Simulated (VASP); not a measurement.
A run of VASP 6.6.1:

File INCAR:

```
SYSTEM = MgB16N16
ALGO = Normal ; EDIFF = 1E-6
ENCUT = 520 ; GGA = PE
GGA_COMPAT = .False. ; ISIF = 2
ISMEAR = -1 ; LASPH = .True.
LCHARG = .True. ; LELF = .True.
LREAL = Auto ; LVHAR = .True.
LWAVE = .False. ; NBANDS = 87
NELM = 120 ; NELMDL = -8
PREC = Accurate ; SIGMA = 0.02
```

KPOINTS

```
k-points
0
Gamma
  1 1 1
  0 0 0
```

File POSCAR:

```
MgB16N16
1.0
   10.0400000000      0.0000000000      0.0000000000
   -5.0200000000      8.6948950000      0.0000000000
    0.0000000000      0.0000000000     11.0000000000
B N Mg
16 16 1
Direct
   -0.0001299159     -0.0002510669      0.0858477273
   -0.0001405149      0.2497436714      0.0860712727
   -0.0001487191      0.4997087371      0.0860171818
   -0.0001258123      0.7496862239      0.0857768182
    0.2498462085     -0.0002870650      0.0859700000
    0.2498452949      0.2497206694      0.0860395455
    0.2498393956      0.4997134525      0.0860590909
    0.2498452380      0.7497068107      0.0859892727
    0.4998400907     -0.0002869500      0.0860043636
    0.4998413999      0.2497130788      0.0860539091
    0.4998231715      0.4997017215      0.0859870909
    0.4998056959      0.7496956547      0.0859559091
    0.7498428576     -0.0002634879      0.0859751818
    0.7498454467      0.2497169891      0.0860617273
    0.7498481561      0.4997014915      0.0859670909
    0.7498182526      0.7496831187      0.0857745455
    0.1665086933      0.0830474664      0.0859569091
    0.1665106351      0.3330487602      0.0860807273
    0.1665108096      0.5830467188      0.0860328182
    0.1665108650      0.8330436423      0.0859097273
    0.4165075699      0.0830448211      0.0860304545
    0.4165073287      0.3330477251      0.0860589091
    0.4165086420      0.5830485590      0.0860087273
    0.4165089725      0.8330436423      0.0859957273
    0.6665096431      0.0830467763      0.0860263636
    0.6665111361      0.3330465750      0.0860556364
    0.6665059341      0.5830393582      0.0858661818
    0.6665078626      0.8330464025      0.0858246364
    0.9165115705      0.0830480414      0.0859769091
    0.9165116074      0.3330469201      0.0860986364
    0.9165134372      0.5830457987      0.0859278182
    0.9165183351      0.8330436423      0.0855846364
    0.8230842876      0.8420030374      0.4499237273
```

Potentials or basis: VASP PAW PBE potentials, release 64 (B, N, Mg).

Command:

```sh
$ cat potpaw_PBE.64/B/POTCAR potpaw_PBE.64/N/POTCAR potpaw_PBE.64/Mg/POTCAR > POTCAR
$ mpirun -np 1 vasp_gam > vasp.out
```

Hardware: 1 thread of Intel(R) Xeon(R) Processor (Emerald Rapids), with other jobs on the host.

Q: How long does it take, and how much memory?

A: Run time: 7.4 min on 1 thread of Intel(R) Xeon(R) Processor (Emerald Rapids), with other jobs on the host, peak memory 0.97 GiB. Counts: scf iterations 25, k points 1.
